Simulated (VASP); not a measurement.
Input of a VASP 6.6.1 run:

The input INCAR:

```
PREC     = Accurate       # precision mode
ENCUT    = 600            # plane-wave cutoff, eV
EDIFF    = 1E-7           # SCF threshold, eV
ISMEAR   = 0              # smearing method
SIGMA    = 0.1            # smearing width, eV
LREAL    = F              # projectors in reciprocal space
LASPH    = T              # aspherical terms in the spheres
NELM     = 60             # most SCF steps
ALGO     = Normal         # electronic algorithm
ISIF     = 3              # what is computed and relaxed
LWAVE    = F              # write WAVECAR
LCHARG   = F              # write CHGCAR
GGA      = PE             # functional
IBRION   = 2              # ionic algorithm
NSW      = 100            # ionic steps
EDIFFG   = -0.01          # ionic threshold
```

File KPOINTS:

```
Automatic mesh
0
Gamma
  16 16 14
```

The input POSCAR:

```
CoSi
1.0
    2.6311240460      0.0000000000      0.0000000000
    0.0000000000      2.6311240460      0.0000000000
    0.0000000000      0.0000000000      3.0962348658
Co Si
1 1
Direct
    0.0000000000      0.0000000000      0.0000000000
    0.5000000000      0.5000000000      0.5000000000
```

Potentials or basis: VASP PAW PBE potentials, release 64 (Co, Si).

Run with:

```sh
$ cat potpaw_PBE.64/Co/POTCAR potpaw_PBE.64/Si/POTCAR > POTCAR
$ mpirun -np 1 vasp_std > vasp.out
```

(1) Estimate the space group after relaxing (to 0.1 Å).

(2) Predict the relaxed volume.

(3) What does it give for the relaxed cell?

(4) Estimate the band gap on the k mesh.

Answers

(1) P4/mmm (No. 123).

(2) 10.73 Å³/atom.

(3) a = 2.618 Å, b = 2.618 Å, c = 3.130 Å, α = 90.00°, β = 90.00°, γ = 90.00°.

(4) zero (an odd number of electrons rules out a gap without spin polarisation).

Caveat: the run has no spin polarisation.

Cost: the PBE cell relaxation behind this (2 atoms in its input) took 6.6 min of wall time on one MPI rank of Intel Xeon 8259CL. The host was shared, so the time is rough.
